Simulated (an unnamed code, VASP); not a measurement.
Te in VASP and in the unnamed code

```
Te
1.0
     3.83491   -2.21570    0.03133
     3.83491    2.21570    0.03133
    -0.04169    0.00000    5.43270
Te
3
Direct
  0.66667 0.66667 0.66667
  0.33333 0.33333 0.33333
  0.00000 0.00000 0.00000
```

Alike in both runs: functional LDA; k mesh 12 × 12 × 8; occupations fermi-dirac, width 0.15 eV; no spin polarisation.

The unnamed code relaxed the structure, and its values are those at the end. VASP's run is a single point on that final structure, the one shown.

```csv
,VASP,unnamed code
version,VASP 6.6.1,unnamed code
potentials or method,"VASP PAW LDA potentials, release 64 (Te)","scalar-relativistic, plane waves, PAW"
plane-wave cutoff (eV),520,420
valence electrons in the cell,18,48
```

```tsv
	VASP	unnamed code	unnamed code less VASP
gap on the k mesh at the Fermi level (eV)	none	none	-
pressure (GPa)	0.1	0.0	-0.08
```

The unnamed code warns that its potentials were made for another functional, while VASP's fit it. LDA's correlation is that of Perdew and Zunger in VASP and of Perdew and Wang (1992) in the unnamed code. A gap of «none» marks a metal or a gap that the smearing closes. VASP's potentials hold 18 valence electrons a cell and the unnamed code's 48, so a difference there can come from the potentials and not from the codes.

Neither program's run includes spin-orbit coupling.

Cost of the runs:

|  | VASP | unnamed code |
| --- | --- | --- |
| wall time | not given | 128 s |
| run on | 1 core | 4 threads |
| processor | Intel Xeon 6975P-C (Granite Rapids) | Arm Neoverse V2 |
| launch command | `mpirun -np 1 vasp_std > vasp.out` | `dft run input.yaml --threads 4 --pin off --max-ram 10240MiB --backend cpu --events-out ev --progress --plain --runs-dir out` |

Each run was timed once on a shared host, so it is rough. The unnamed code's time covers its whole relaxation, of 11 steps. The unnamed code was a development build.
